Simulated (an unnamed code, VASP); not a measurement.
C: VASP beside the unnamed code

POSCAR

```
C
1.0
    0.0000000000      1.7833700000      1.7833700000
    1.7833700000      0.0000000000      1.7833700000
    1.7833700000      1.7833700000      0.0000000000
C
2
Direct
    0.5000000000      0.5000000000      0.5000000000
    0.7500000000      0.7500000000      0.7500000000
```

Contents of INCAR.step1:

```
SYSTEM = C
PREC = Accurate
ENCUT = 520
EDIFF = 1E-5
ISMEAR = 0
SIGMA = 0.01
LREAL = .False.
LASPH = .True.
NELM = 120
ALGO = Normal
ISIF = 2
LWAVE = .True.
LCHARG = .False.
GGA = PE
NBANDS = 11
GGA_COMPAT = .False.
```

The input INCAR.step2:

```
SYSTEM = C
PREC = Accurate
ENCUT = 520
EDIFF = 1E-6
ISMEAR = 0
SIGMA = 0.01
LREAL = .False.
LASPH = .True.
NELM = 120
ALGO = Normal
ISIF = 2
LWAVE = .False.
LCHARG = .False.
GGA = PE
LHFCALC = .True.
AEXX = 0.05
HFSCREEN = 0.20786987370883472
PRECFOCK = Normal
ISTART = 1
NBANDS = 11
GGA_COMPAT = .False.
```

The input KPOINTS:

```
Automatic mesh
0
Gamma
  6 6 6
  0 0 0
```

Input for the unnamed code:

```yaml
crystal:
  lattice:
    bravais: fcc
    a: 3.56674
  space_group: 227
  setting:
    origin_choice: 1
  atoms:
    - { symbol: C, position: [0.0, 0.0, 0.5] }
  reduce_to_primitive: true
basis:
  ecutwfc: 550.0
kpoints:
  mp_grid:
    grid: [6, 6, 6]
hamiltonian:
  xc:
    exchange: pbe
    correlation: pbe
    exx:
      coeff: 0.05
      omega: 0.20786987370883472
scf:
  occupations:
    method: fixed
output:
  eigenvalues: true
```

Alike in both runs: task single point; functional PBE-based screened hybrid with a share of 0.05 of exact exchange and HFSCREEN = 0.20786987370883472; k mesh 6 × 6 × 6; no spin polarisation.

|  | VASP | unnamed code |
| --- | --- | --- |
| version | VASP 6.6.1 | unnamed code |
| potentials or method | VASP PAW PBE potentials, release 64 (C), cutoff 520 eV | plane waves, PAW |
| occupations | gaussian, width 0.01 eV | fixed |
| valence electrons in the cell | 8 | 8 |

|  | VASP | unnamed code | unnamed code less VASP |
| --- | --- | --- | --- |
| gap on the k mesh at the Fermi level (eV) | 4.38 | 4.39 | +0.010 |

VASP's potentials were made for PBE, not for PBE-based screened hybrid.

The k mesh is coarse, so the values compare programs but aren't converged.
